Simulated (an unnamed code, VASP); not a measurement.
# Two plane-wave programs on Si2Ge2H

Contents of INCAR:

```
  PREC = Accurate
  ENCUT = 410
  EDIFF = 1E-6
  ISMEAR = 0
  SIGMA = 0.1
  LREAL = F
  LASPH = T
  NELM = 120
  ALGO = Normal
  ISIF = 2
  LWAVE = F
  LCHARG = T
  LDIPOL = T
  IDIPOL = 3
  DIPOL = 0.5 0.5 0.246
  GGA = PE
  IVDW = 12
  LELF = T
  LVHAR = T
  LVACPOTAV = T
  NBANDS = 48
  GGA_COMPAT = F
  NELMDL = -8
```

Contents of KPOINTS:

```
regular mesh
0
Gamma
  6 6 1
```

The input POSCAR:

```
Si2Ge2H
1.0
    7.8413017966     -0.0000000001      0.0000000000
   -3.9206508982      6.7907665546      0.0000000000
    0.0000000000      0.0000000000     18.5880098198
Si Ge H
4 4 2
Direct
    0.1666666667      0.3333333333      0.2468263071
    0.1666666667      0.8333333333      0.2468263071
    0.6666666667      0.3333333333      0.2468263071
    0.6666666667      0.8333333333      0.2468263071
    0.3333333333      0.1666666667      0.2151924837
    0.3333333333      0.6666666667      0.2151924837
    0.8333333333      0.1666666667      0.2151924837
    0.8333333333      0.6666666667      0.2151924837
    0.6677191565      0.8322808435      0.3054662589
    0.8322808435      0.6677191565      0.3054662589
```

Input for the unnamed code:

```yaml
crystal:
  lattice:
    - [7.8413017966, -1.0e-10, 0.0]
    - [-3.9206508982, 6.7907665546, 0.0]
    - [0.0, 0.0, 18.5880098198]
  atoms:
    - { symbol: Si, position: [0.1666666667, 0.3333333333, 0.2468263071] }
    - { symbol: Si, position: [0.1666666667, 0.8333333333, 0.2468263071] }
    - { symbol: Si, position: [0.6666666667, 0.3333333333, 0.2468263071] }
    - { symbol: Si, position: [0.6666666667, 0.8333333333, 0.2468263071] }
    - { symbol: Ge, position: [0.3333333333, 0.1666666667, 0.2151924837] }
    - { symbol: Ge, position: [0.3333333333, 0.6666666667, 0.2151924837] }
    - { symbol: Ge, position: [0.8333333333, 0.1666666667, 0.2151924837] }
    - { symbol: Ge, position: [0.8333333333, 0.6666666667, 0.2151924837] }
    - { symbol: H, position: [0.6677191565, 0.8322808435, 0.3054662589] }
    - { symbol: H, position: [0.8322808435, 0.6677191565, 0.3054662589] }
kpoints:
  mp_grid: { grid: [6, 6, 1] }
hamiltonian:
  xc: pbe
  pseudopotentials: { kind: paw, paw: { folder: soft_1 } }
  dispersion: d3bj
scf:
  occupations: { method: gaussian, width: 0.1 }
  eigensolver: { kind: davidson }
output:
  forces: true
  eigenvalues: true
efield:
  axis: 3
  dipole_correction: true
  ramp_width: 0.04
```

Alike in both runs: task single point; functional PBE; dispersion D3(BJ); k mesh 6 × 6 × 1; occupations gaussian, width 0.1 eV; no spin polarisation.

|  | VASP | unnamed code |
| --- | --- | --- |
| version | VASP 6.6.1 | unnamed code |
| potentials or method | VASP PAW PBE potentials, release 64 (Si, Ge_d, H) | scalar-relativistic, plane waves, PAW |
| plane-wave cutoff (eV) | 410 | 420 |
| valence electrons in the cell | 74 | 74 |

```tsv
	VASP	unnamed code	unnamed code less VASP
gap on the k mesh at the Fermi level (eV)	0.22	0.22	+0.001
rms of the force components (eV/Å)	4.455	4.522	+0.0670
```

Atom by atom the forces differ by 0.067 eV/Å (rms over components).

Run times:

|  | unnamed code | VASP |
| --- | --- | --- |
| wall time | 49 s | not given |
| run on | 1 thread | 1 core |
| processor | Intel Xeon 6975P-C (Granite Rapids) | Intel Xeon 8259CL |
| launch command | `dft run input.yaml --threads 1 --pin off --max-ram 3072MiB --backend cpu --events-out ev --progress --plain --runs-dir out` | `mpirun -np 1 vasp_std > vasp.out` |

Each run was timed once on a host shared with other jobs, which can slow it. A time includes anything else that the run computed. The unnamed code was a development build. These times show the scale of the cost.
